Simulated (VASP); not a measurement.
**Mn: single point with BLYP**

Mn:

```
Mn
1.0
     0.00000    2.54125    2.54125
     2.54125    0.00000    2.54125
     2.54125    2.54125    0.00000
Mn
2
Direct
  0.12500 0.12500 0.12500
  0.87500 0.87500 0.87500
```

This cell differs from its parent crystal: volume scaled by 1.04.

* Program: VASP 6.6.1
* Task: single point
* Functional: BLYP
* Potentials or basis: VASP PAW PBE potentials, release 64 (Mn_pv)
* Cutoff: 520 eV
* k mesh: 12 × 12 × 12
* Occupations: fermi-dirac, width 0.1 eV
* Spin: no spin polarisation

- Pressure: -4.3 GPa
- Band gap on the k mesh: zero (band 13 reaches 6.11 eV, above the bottom of band 14 at 5.48 eV)

Levels at points of the mesh, in eV from the Fermi level:
| k point | band 9 | band 10 | band 11 | band 12 | band 13 | band 14 | band 15 | band 16 | band 17 | band 18 |
| --- | --- | --- | --- | --- | --- | --- | --- | --- | --- | --- |
| (0.00, 0.00, 0.00) | -1.90 | -1.59 | -1.59 | -1.59 | 0.35 | 0.35 | 0.35 | 2.01 | 2.01 | 13.87 |
| (0.50, 0.00, 0.00) | -1.77 | -1.77 | -1.62 | -1.62 | -0.37 | 0.94 | 0.94 | 1.72 | 1.72 | 3.03 |
| (0.50, 0.50, 0.00) | -1.54 | -1.54 | -0.68 | -0.68 | 0.06 | 0.06 | 1.92 | 1.92 | 3.29 | 3.29 |

It took 37 s on 1 thread of Intel(R) Xeon(R) Platinum 8488C (Sapphire Rapids), with other jobs on the host, peak memory 0.17 GiB.

Caveat: the PAW data sets were made with another functional, which shifts forces and pressure a little; the run has no spin polarisation. Spin polarisation is off, so any magnetic state and its effect on volume and gap are missing.
